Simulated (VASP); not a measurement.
# MgPb2N2 (P-3m1) in VASP: notebook, part 2 of 2

VASP 6.6.1.

## Step 4: Single point, PBE+D3(BJ)

This run uses another cell than the first one, of 17.77 Å³/atom.

INCAR

```
  ALGO = Normal
  EDIFF = 1E-6
  ENCUT = 600
  GGA = PE
  GGA_COMPAT = F
  ISIF = 2
  ISMEAR = 0
  IVDW = 12
  LASPH = T
  LCHARG = F
  LREAL = F
  LWAVE = F
  NBANDS = 28
  NELM = 120
  PREC = Accurate
  SIGMA = 0.01
```

KPOINTS

```
k-points
0
Gamma
  6 6 2
```

POSCAR

```
MgPb2N2
1.0
    3.3511470306      0.0000000000      0.0000000000
   -1.6755735153      2.9021789868      0.0000000000
    0.0000000000      0.0000000000      9.1375003494
Mg Pb N
1 2 2
Direct
    0.0000000000      0.0000000000      0.0000000000
    0.6666666667      0.3333333333      0.2873319886
    0.3333333333      0.6666666667      0.7126680114
    0.6666666667      0.3333333333      0.8628486070
    0.3333333333      0.6666666667      0.1371513930
```

Potentials or basis: VASP PAW PBE potentials, release 64 (Mg, Pb_d, N).

Run with:

```bash
> cat potpaw_PBE.64/Mg/POTCAR potpaw_PBE.64/Pb_d/POTCAR potpaw_PBE.64/N/POTCAR > POTCAR
> mpirun -np 1 vasp_std > vasp.out
```

OUTCAR:

```text
EDIFF = 1E-6
   ENCUT = 600
   GGA = PE
   ISIF = 2
   ISMEAR = 0
   IVDW = 12
   LASPH = T
   LREAL = F
   NELM = 120
   PREC = Accurate
 IVDW          = 12

 ion  position               nearest neighbor table
   1  0.000  0.000  0.000-   4 2.31   5 2.31   4 2.31   5 2.31   4 2.31   5 2.31   2 3.26   3 3.26
                             3 3.26   2 3.26   2 3.26   3 3.26
   2  0.667  0.333  0.287-   5 2.37   5 2.37   5 2.37   1 3.26   1 3.26   1 3.26
   3  0.333  0.667  0.713-   4 2.37   4 2.37   4 2.37   1 3.26   1 3.26   1 3.26
   4  0.667  0.333  0.863-   1 2.31   1 2.31   1 2.31   3 2.37   3 2.37   3 2.37
   5  0.333  0.667  0.137-   1 2.31   1 2.31   1 2.31   2 2.37   2 2.37   2 2.37

  LATTYP: Found a hexagonal cell.
 ALAT       =     3.3511470306
 C/A-ratio  =     2.7266784376

  Lattice vectors:

 A1 = (   3.3511470306,   0.0000000000,   0.0000000000)
 A2 = (  -1.6755735153,   2.9021789868,   0.0000000000)
 A3 = (   0.0000000000,   0.0000000000,   9.1375003494)

Analysis of symmetry for initial positions (statically):
=====================================================================
 Subroutine PRICEL returns:
 Original cell was already a primitive cell.

 Routine SETGRP: Setting up the symmetry group for a
 hexagonal supercell.

 Subroutine GETGRP returns: Found 12 space group operations
 (whereof 12 operations were pure point group operations)
 out of a pool of 24 trial point group operations.

The static configuration has the point symmetry D_3d.

Analysis of symmetry for dynamics (positions and initial velocities):
=====================================================================
 Subroutine PRICEL returns:
 Original cell was already a primitive cell.

 Routine SETGRP: Setting up the symmetry group for a
 hexagonal supercell.

 Subroutine GETGRP returns: Found 12 space group operations
 (whereof 12 operations were pure point group operations)
 out of a pool of 24 trial point group operations.

The dynamic configuration has the point symmetry D_3d.

 Subroutine INISYM returns: Found 12 space group operations
 (whereof 12 operations are pure point group operations),
 and found     1 'primitive' translations

----------------------------------------------------------------------------------------

                                     Primitive cell

  volume of cell :      88.8679

  direct lattice vectors                    reciprocal lattice vectors
     3.351147031  0.000000000  0.000000000     0.298405290  0.172284343  0.000000000
    -1.675573515  2.902178987  0.000000000     0.000000000  0.344568686  0.000000000
     0.000000000  0.000000000  9.137500349     0.000000000  0.000000000  0.109439120

  length of vectors
     3.351147031  3.351147487  9.137500349     0.344568733  0.344568686  0.109439120

  position of ions in fractional coordinates (direct lattice)
     0.000000000  0.000000000  0.000000000
     0.666666667  0.333333333  0.287331989
     0.333333333  0.666666667  0.712668011
[... 34 lines left out ...]

 Found     14 irreducible k-points:

 Following reciprocal coordinates:
            Coordinates               Weight
  0.000000  0.000000  0.000000      1.000000
  0.166667  0.000000  0.000000      6.000000
  0.333333  0.000000  0.000000      6.000000
  0.500000  0.000000  0.000000      3.000000
  0.166667  0.166667  0.000000      6.000000
  0.333333  0.166667  0.000000     12.000000
  0.333333  0.333333  0.000000      2.000000
  0.000000  0.000000  0.500000      1.000000
  0.166667  0.000000  0.500000      6.000000
  0.333333  0.000000  0.500000      6.000000
  0.500000  0.000000  0.500000      3.000000
  0.166667  0.166667  0.500000      6.000000
  0.333333  0.166667  0.500000     12.000000
  0.333333  0.333333  0.500000      2.000000
   k-points           NKPTS =     14   k-points in BZ     NKDIM =     14   number of bands    NBANDS=     28
   number of dos      NEDOS =    301   number of ions     NIONS =      5
   total plane-waves  NPLWV =  62720
   dimension x,y,z NGX =    28 NGY =   28 NGZ =   80
   dimension x,y,z NGXF=    56 NGYF=   56 NGZF=  160
   ions per type =               1   2   2
   NGX,Y,Z   is equivalent  to a cutoff of  13.89, 13.89, 14.56 a.u.
   NGXF,Y,Z  is equivalent  to a cutoff of  27.78, 27.78, 29.11 a.u.
 SYSTEM =  unknown system
   PREC   = accura    normal or accurate (medium, high low for compatibility)
   ISTART =      0    job   : 0-new  1-cont  2-samecut
   ICHARG =      2    charge: 1-file 2-atom 10-const
   ISPIN  =      1    spin polarized calculation?
   LNONCOLLINEAR =      F non collinear calculations
   LSORBIT =      F    spin-orbit coupling
   LASPH  =      T    aspherical Exc in radial PAW
   ENCUT  =  600.0 eV  44.10 Ry    6.64 a.u.   6.69  6.69 18.25*2*pi/ulx,y,z
   NELM   =    120;   NELMIN=  2; NELMDL= -5     # of ELM steps
   EDIFF  = 0.1E-05   stopping-criterion for ELM
   LREAL  =      F    real-space projection
   EDIFFG = 0.1E-04   stopping-criterion for IOM
   NSW    =      0    number of steps for IOM
   IBRION =     -1    ionic relax: 0-MD 1-quasi-New 2-CG
   NFREE  =      0    steps in history (QN), initial steepest desc. (CG)
   ISIF   =      2    stress and relaxation
   ISYM   =      2    0-nonsym 1-usesym 2-fastsym
   POTIM  = 0.5000    time-step for ionic-motion
   TEBEG  =    0.0;   TEEND  =   0.0 temperature during run
   PSTRESS=    0.0 pullay stress
   NELECT =      40.0000    total number of electrons
   NUPDOWN=      -1.0000    fix difference up-down
   EMIN   =  10.00;   EMAX   =-10.00  energy-range for DOS
   EFERMI =   0.00;   METHOD = LEGACY
   ISMEAR =     0;   SIGMA  =   0.01  broadening in eV -4-tet -1-fermi 0-gaus
   EFERMI_NEDOS =   21; number of points for ismear=-14 and -15
   IALGO  =     38    algorithm
   IMIX   =      4    mixing-type and parameters
     AMIX     =   0.40;   BMIX     =  1.00
     AMIX_MAG =   1.60;   BMIX_MAG =  1.00
  volume/ion in A,a.u.               =      17.77       119.94
  Fermi-wavevector in a.u.,A,eV,Ry     =   1.254623  2.370893 21.416632  1.574078
  Thomas-Fermi vector in A             =   2.388419
   LORBIT       =      0    0 simple, 1 ext, 2 COOP (PROOUT), +10 PAW based schemes
   GGA     = PE    functional components
   LHFCALC =     F    Hartree Fock is set to
   AEXX    =    0.0000 exact exchange contribution
   IVDW    =    12    specifies the selected vdW correction
   LEPSILON=     F    determine dielectric tensor
   LRPA    =     F    only Hartree local field effects (RPA)
 non-spin polarized calculation
 Gauss-broadening in eV      SIGMA  =   0.01
  energy-cutoff  :      600.00
  volume of cell :       88.87
 maximum number of plane-waves:      3037
 NGX is ok and might be reduce to    28

 number of electron      40.0000001 magnetization

 Free energy of the ion-electron system (eV)
  ---------------------------------------------------
  ext. energy  EPLUGINS =         0.00000000
  ---------------------------------------------------
  free energy    TOTEN  =       -25.00643567 eV

  energy without entropy =      -25.00643567  energy(sigma->0) =      -25.00643567

 E-fermi :   6.1531     XC(G=0): -10.2653

 val. band max:        6.0490198688   @ k =   0.0000   0.0000   0.0000
 cond. band min:       6.7531842695   @ k =   0.5000   0.0000   0.5000
 fundamental gap:      0.7041644007
 Fermi energy:         6.1531236115

 k-point     1 :       0.0000    0.0000    0.0000
  band No.  band energies     occupation
      1     -10.5722      2.00000
      2     -10.5722      2.00000
      3     -10.5713      2.00000
      4     -10.5713      2.00000
      5     -10.5519      2.00000
      6     -10.5466      2.00000
[... 423 lines left out ...]
     27      13.7667      0.00000
     28      14.2849      0.00000

------------------------ aborting loop because EDIFF is reached ----------------------------------------

 Edisp (eV)   -1.54811

 E8    (eV) :    -0.6919

  FORCE on cell =-STRESS in cart. coord.  units (eV):
  Direction    XX          YY          ZZ          XY          YZ          ZX
  --------------------------------------------------------------------------------------
  -------------------------------------------------------------------------------------
  Total      -0.14142    -0.14142    -0.49550     0.00000     0.00000     0.00000
  in kB      -2.54960    -2.54960    -8.93317     0.00000     0.00000     0.00000
  external pressure =       -4.68 kB  Pullay stress =        0.00 kB

 VOLUME and BASIS-vectors are now :
 -----------------------------------------------------------------------------
  energy-cutoff  :      600.00
  volume of cell :       88.87
      direct lattice vectors                 reciprocal lattice vectors
     3.351147031  0.000000000  0.000000000     0.298405290  0.172284343  0.000000000
    -1.675573515  2.902178987  0.000000000     0.000000000  0.344568686  0.000000000
     0.000000000  0.000000000  9.137500349     0.000000000  0.000000000  0.109439120

 POSITION                                       TOTAL-FORCE (eV/Angst)
 -----------------------------------------------------------------------------------
      0.00000      0.00000      0.00000        -0.000000      0.000000      0.000000
      1.67557      0.96739      2.62550         0.000000      0.000000      0.094543
     -0.00000      1.93479      6.51200        -0.000000     -0.000000     -0.094543
      1.67557      0.96739      7.88428        -0.000000     -0.000000     -0.030130
     -0.00000      1.93479      1.25322         0.000000      0.000000      0.030130
 -----------------------------------------------------------------------------------
    total drift:                                0.000000      0.000000     -0.000000

  FREE ENERGIE OF THE ION-ELECTRON SYSTEM (eV)
  ---------------------------------------------------
  free  energy   TOTEN  =       -26.5545467822 eV

  energy  without entropy=      -26.5545467822  energy(sigma->0) =      -26.55454678
```

stdout:

```text
POSCAR found type information on POSCAR MgPbN
 POSCAR found :  3 types and       5 ions
 scaLAPACK will be used
 LDA part: xc-table for (Slater+PW92), standard interpolation
 POSCAR, INCAR and KPOINTS ok, starting setup
 FFT: planning ... GRIDC
 FFT: planning ... GRID_SOFT
 FFT: planning ... GRID
 WAVECAR not read
 entering main loop
```

Run time: 88 s. Hardware: 1 thread of Intel Xeon (Emerald Rapids), shared host; peak memory 0.26 GiB.

Results:

| Property | Result |
| --- | --- |
| Free energy | -26.5545 eV |
| Pressure | -0.5 GPa |
| Largest force | 0.095 eV/Å |
| Band gap on the k mesh | 0.70 eV (least direct gap 0.77 eV) |
| Dispersion energy per atom | -0.310 eV |

Forces in eV/Å, atoms in the order of the input:
```
Mg   0.000  0.000  0.000
Pb   0.000  0.000  0.095
Pb   0.000  0.000 -0.095
N    0.000  0.000 -0.030
N    0.000  0.000  0.030
```

Stress tensor (GPa, compression positive):
```
-0.25  0.00  0.00
 0.00 -0.25  0.00
 0.00  0.00 -0.89
```

Caveat: three body term missing; spin-orbit coupling is left out, which moves the levels of the heavy elements. A k mesh can miss the band edges.

## Step 5: Overview

| cell | gap on the mesh (eV) | pressure (GPa) | largest force (eV/Å) |
| --- | --- | --- | --- |
| a = 3.358, b = 3.358, c = 8.798 Å, angles 90.0, 90.0, 120.0°, 5 atoms, atomic positions A | 0.53 | -0.3 | 0.09 |
| a = 3.350, b = 3.350, c = 9.091 Å, angles 90.0, 90.0, 120.0°, 5 atoms, atomic positions B | 0.67 | -1.0 | 0.10 |
| a = 3.351, b = 3.351, c = 9.138 Å, angles 90.0, 90.0, 120.0°, 5 atoms, atomic positions C | 0.70 | -0.5 | 0.09 |

Alike in all rows: task single point; level PBE+D3(BJ); potentials or basis VASP PAW PBE potentials, release 64 (Mg, Pb_d, N); no spin polarisation; k mesh 6 × 6 × 2; cutoff (eV) 600; smearing gaussian 0.01 eV.

Caveats: three body term missing; spin-orbit coupling is left out, which moves the levels of the heavy elements.

Total energies depend on the potentials used, so only differences within one code and one set of settings carry meaning.
